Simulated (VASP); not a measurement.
# WS2 in VASP: further runs

WS2 is run at these levels: LDA; tasks: single point, relaxation of cell and atoms.

Program: VASP 6.6.1. These are calculated values, not measurements. Logs are shortened: lines on timing, memory, paths and dates and some standing lists are left out, and cuts for length are marked.

### 1 The cell of the first run

The cell holds a slab with vacuum, 3 atoms: a = 3.125 Å, b = 3.125 Å, c = 30.833 Å, α = 90.00°, β = 90.00°, γ = 120.00°.

### 2 Single point, LDA

Contents of INCAR:

```
SYSTEM = WS2
ALGO = Normal
DIPOL = 0.5 0.5 0.292
EDIFF = 1E-6
ENCUT = 520
IDIPOL = 3
ISIF = 2
ISMEAR = -1
LASPH = .True.
LCHARG = .False.
LDIPOL = .True.
LREAL = .False.
LWAVE = .False.
NBANDS = 20
NELM = 100
PREC = Accurate
SIGMA = 0.02
```

Contents of KPOINTS:

```
k-points
0
Gamma
  12 12 1
  0 0 0
```

Contents of POSCAR:

```
WS2
1.0
    3.1254678947      0.0000000000      0.0000000000
   -1.5627339474      2.7067345955      0.0000000000
    0.0000000000      0.0000000000     30.8325707176
W S
1 2
Direct
    0.3333333333      0.6666666667      0.2918991116
    0.6666666667      0.3333333333      0.3425044603
    0.6666666667      0.3333333333      0.2412937629
```

Potentials or basis: VASP PAW LDA potentials, release 64 (W_sv, S).

On the command line:

```sh
$ cat potpaw_LDA.64/W_sv/POTCAR potpaw_LDA.64/S/POTCAR > POTCAR
$ mpirun -np 1 vasp_std > vasp.out
```

OUTCAR:

```text
SYSTEM = WS2
   EDIFF = 1E-6
   ENCUT = 520
   ISIF = 2
   ISMEAR = -1
   LASPH = .True.
   LREAL = .False.
   NELM = 100
   PREC = Accurate

 ion  position               nearest neighbor table
   1  0.333  0.667  0.292-   2 2.39   3 2.39   2 2.39   3 2.39   2 2.39   3 2.39
   2  0.667  0.333  0.343-   1 2.39   1 2.39   1 2.39
   3  0.667  0.333  0.241-   1 2.39   1 2.39   1 2.39

  LATTYP: Found a hexagonal cell.
 ALAT       =     3.1254678947
 C/A-ratio  =     9.8649455878

  Lattice vectors:

 A1 = (   3.1254678947,   0.0000000000,   0.0000000000)
 A2 = (  -1.5627339474,   2.7067345955,   0.0000000000)
 A3 = (   0.0000000000,   0.0000000000,  30.8325707176)

Analysis of symmetry for initial positions (statically):
=====================================================================
 Subroutine PRICEL returns:
 Original cell was already a primitive cell.

 Routine SETGRP: Setting up the symmetry group for a
 hexagonal supercell.

 Subroutine GETGRP returns: Found 12 space group operations
 (whereof  6 operations were pure point group operations)
 out of a pool of 24 trial point group operations.

The static configuration has the point symmetry C_3v.
 The point group associated with its full space group is D_3h.

Analysis of symmetry for dynamics (positions and initial velocities):
=====================================================================
 Subroutine PRICEL returns:
 Original cell was already a primitive cell.

 Routine SETGRP: Setting up the symmetry group for a
 hexagonal supercell.

 Subroutine GETGRP returns: Found 12 space group operations
 (whereof  6 operations were pure point group operations)
 out of a pool of 24 trial point group operations.

The dynamic configuration has the point symmetry C_3v.
 The point group associated with its full space group is D_3h.

 Subroutine INISYM returns: Found 12 space group operations
 (whereof  6 operations are pure point group operations),
 and found     1 'primitive' translations

----------------------------------------------------------------------------------------

                                     Primitive cell

  volume of cell :     260.8378

  direct lattice vectors                    reciprocal lattice vectors
     3.125467895  0.000000000  0.000000000     0.319952095  0.184724428  0.000000000
    -1.562733947  2.706734595  0.000000000     0.000000000  0.369448856  0.000000000
     0.000000000  0.000000000 30.832570718     0.000000000  0.000000000  0.032433235
[... 85 lines left out ...]
   NFREE  =      0    steps in history (QN), initial steepest desc. (CG)
   ISIF   =      2    stress and relaxation
   ISYM   =      2    0-nonsym 1-usesym 2-fastsym
   POTIM  = 0.5000    time-step for ionic-motion
   TEBEG  =    0.0;   TEEND  =   0.0 temperature during run
   PSTRESS=    0.0 pullay stress
   NELECT =      26.0000    total number of electrons
   NUPDOWN=      -1.0000    fix difference up-down
   EMIN   =  10.00;   EMAX   =-10.00  energy-range for DOS
   EFERMI =   0.00;   METHOD = LEGACY
   ISMEAR =    -1;   SIGMA  =   0.02  broadening in eV -4-tet -1-fermi 0-gaus
   EFERMI_NEDOS =   21; number of points for ismear=-14 and -15
   IALGO  =     38    algorithm
   IMIX   =      4    mixing-type and parameters
     AMIX     =   0.40;   BMIX     =  1.00
     AMIX_MAG =   1.60;   BMIX_MAG =  1.00
  volume/ion in A,a.u.               =      86.95       586.74
  Fermi-wavevector in a.u.,A,eV,Ry     =   0.759059  1.434414  7.839286  0.576171
  Thomas-Fermi vector in A             =   1.857769
   LORBIT       =      0    0 simple, 1 ext, 2 COOP (PROOUT), +10 PAW based schemes
   GGA     = CA    functional components
   LHFCALC =     F    Hartree Fock is set to
   AEXX    =    0.0000 exact exchange contribution
   IVDW    =     0    specifies the selected vdW correction
   LEPSILON=     F    determine dielectric tensor
   LRPA    =     F    only Hartree local field effects (RPA)
 non-spin polarized calculation
  energy-cutoff  :      520.00
  volume of cell :      260.84
 maximum number of plane-waves:      7088
 NGX is ok and might be reduce to    24
   NGX = 11   NGY = 11   NGZ =115

 dipolmoment           0.000000      0.000000     -0.000000 electrons x Angstroem

 number of electron      25.9999997 magnetization

 dipolmoment           0.000000      0.000000      0.000001 electrons x Angstroem

 Free energy of the ion-electron system (eV)
  ---------------------------------------------------
  ext. energy  EPLUGINS =         0.00000000
  ---------------------------------------------------
  free energy    TOTEN  =       -26.15173265 eV

  energy without entropy =      -26.15173265  energy(sigma->0) =      -26.15173265

 E-fermi :  -2.9255     XC(G=0):  -2.6241

 val. band max:       -3.3664822910   @ k =   0.3333   0.3333   0.0000
 cond. band min:      -1.3684787849   @ k =   0.3333   0.3333   0.0000
 fundamental gap:      1.9980035060
 Fermi energy:        -2.9255417083

 k-point     1 :       0.0000    0.0000    0.0000
  band No.  band energies     occupation
      1     -76.8085      2.00000
      2     -41.3735      2.00000
      3     -41.1498      2.00000
      4     -41.1498      2.00000
      5     -18.2696      2.00000
      6     -16.5298      2.00000
[... 426 lines left out ...]
     19       3.9009      0.00000
     20       5.9465      0.00000

------------------------ aborting loop because EDIFF is reached ----------------------------------------

 vacuum level on the upper side and lower side of the slab       (xc-potential included)        -0.007        -0.007

  FORCE on cell =-STRESS in cart. coord.  units (eV):
  Direction    XX          YY          ZZ          XY          YZ          ZX
  --------------------------------------------------------------------------------------
  -------------------------------------------------------------------------------------
  Total        0.1377639      0.1377639      0.1381920     -0.0000000     -0.0000000      0.0000000
  in kB        0.8462047      0.8462047      0.8488347     -0.0000000     -0.0000000      0.0000000
  external PRESSURE =       0.8470814 kB  Pullay stress =       0.0000000 kB

 VOLUME and BASIS-vectors are now :
 -----------------------------------------------------------------------------
  energy-cutoff  :      520.00
  volume of cell :      260.84
      direct lattice vectors                 reciprocal lattice vectors
     3.125467895  0.000000000  0.000000000     0.319952095  0.184724428  0.000000000
    -1.562733947  2.706734595  0.000000000     0.000000000  0.369448856  0.000000000
     0.000000000  0.000000000 30.832570718     0.000000000  0.000000000  0.032433235

 POSITION                                       TOTAL-FORCE (eV/Angst)
 -----------------------------------------------------------------------------------
     -0.00000      1.80449      9.00000        -0.000000     -0.000000     -0.000000
      1.56273      0.90224     10.56029        -0.000000      0.000000      0.053212
      1.56273      0.90224      7.43971         0.000000      0.000000     -0.053212
 -----------------------------------------------------------------------------------
    total drift:                               -0.000000      0.000000      0.000006

  FREE ENERGIE OF THE ION-ELECTRON SYSTEM (eV)
  ---------------------------------------------------
  free  energy   TOTEN  =       -26.1517326498 eV

  energy  without entropy=      -26.1517326498  energy(sigma->0) =      -26.15173265

 vacuum level on the upper side and lower side of the slab         2.562         2.562
```

It took 92 s on 1 thread of Intel Xeon Platinum 8559C (Emerald Rapids), shared host; peak memory 0.33 GiB.

Results:

```yaml
Free_energy: -26.1517 eV
Largest_force: 0.053 eV/Å
Band_gap_on_the_k_mesh: 2.00 eV
```

Forces on the atoms (eV/Å):
```
W    0.000  0.000  0.000
S    0.000  0.000  0.053
S    0.000  0.000 -0.053
```

Levels at points of the mesh, in eV from the valence-band top:
```tsv
k point	band 11	band 12	band 13	band 14	band 15	band 16
(0.00, 0.00, 0.00)	-1.56	-1.56	-0.16	3.06	3.06	3.25
(0.50, 0.00, 0.00)	-2.17	-1.12	-0.92	3.07	3.48	4.11
```

Caveat: spin-orbit coupling is left out, which moves the levels of the heavy elements.

### 3 Relaxation of cell and atoms, LDA

This run uses another cell than the first one.

Contents of INCAR:

```
SYSTEM = WS2
  ALGO = Normal
  DIPOL = 0.5 0.5 0.292
  EDIFF = 1E-6
  EDIFFG = -0.005
  ENCUT = 600
  GGA = CA
  IBRION = 2
  IDIPOL = 3
  ISIF = 3
  ISMEAR = -1
  LASPH = .True.
  LCHARG = .False.
  LDIPOL = .True.
  LREAL = .False.
  LWAVE = .False.
  NELM = 80
  NSW = 80
  PREC = Accurate
  SIGMA = 0.02
```

KPOINTS is that of step 2.

Contents of POSCAR:

```
WS2
1.0
    3.1874576040      0.0000000000      0.0000000000
   -1.5937288020      2.7604192586      0.0000000000
    0.0000000000      0.0000000000     30.8325707176
W S
1 2
Direct
    0.3333333333      0.6666666667      0.2918991116
    0.6666666667      0.3333333333      0.3428561048
    0.6666666667      0.3333333333      0.2409421184
```

Potentials or basis: VASP PAW LDA potentials, release 64 (W_sv, S).

On the command line:

```sh
$ cat potpaw_LDA.64/W_sv/POTCAR potpaw_LDA.64/S/POTCAR > POTCAR
$ mpirun -np 1 vasp_std > vasp.out
```

Run time: 9.1 min. Hardware: 1 thread of Intel Xeon Platinum 8559C (Emerald Rapids), shared host; peak memory 0.41 GiB.

It converged, with:

| Quantity | Value |
| --- | --- |
| Free energy | -26.1532 eV |
| Relaxed cell | a = 3.129 Å, b = 3.129 Å, c = 30.705 Å, α = 90.00°, β = 90.00°, γ = 120.00° |
| Space group after relaxing (to 0.1 Å) | P-6m2 (No. 187) |
| Energy gained by relaxing | 18.0 meV/atom |
| Ionic steps | 6 |
| Band gap on the k mesh | 1.99 eV |

Forces on the atoms (eV/Å):
```
W    0.000  0.000  0.000
S    0.000  0.000 -0.002
S    0.000  0.000  0.002
```

The path:
```csv
step,energy change (eV),largest force (eV/Å),pressure (GPa),volume (Å³)
1,0.0000,0.6104,-1.37,271.29
2,0.2058,2.2694,3.79,241.98
3,-0.0493,0.1577,-0.07,261.85
4,-0.0493,0.1781,-0.04,261.61
5,-0.0539,0.0245,0.00,260.11
6,-0.0539,0.0020,-0.01,260.28
```

Final structure:
```
W S
1.0
     3.12863    0.00000    0.00000
    -1.56431    2.70947    0.00000
     0.00000    0.00000   30.70467
W S
1 2
Direct
  0.33333 0.66667 0.29190
  0.66667 0.33333 0.34276
  0.66667 0.33333 0.24104
```

Levels at points of the mesh, in eV from the valence-band top:
```
           k point  band 11  band 12  band 13  band 14  band 15  band 16
(0.00, 0.00, 0.00)    -1.56    -1.56    -0.16     3.05     3.05     3.24
(0.50, 0.00, 0.00)    -2.16    -1.12    -0.92     3.06     3.47     4.11
```

Caveat: the relaxation moved the vacuum too, so the length across it says nothing of the material; spin-orbit coupling is left out, which moves the levels of the heavy elements.
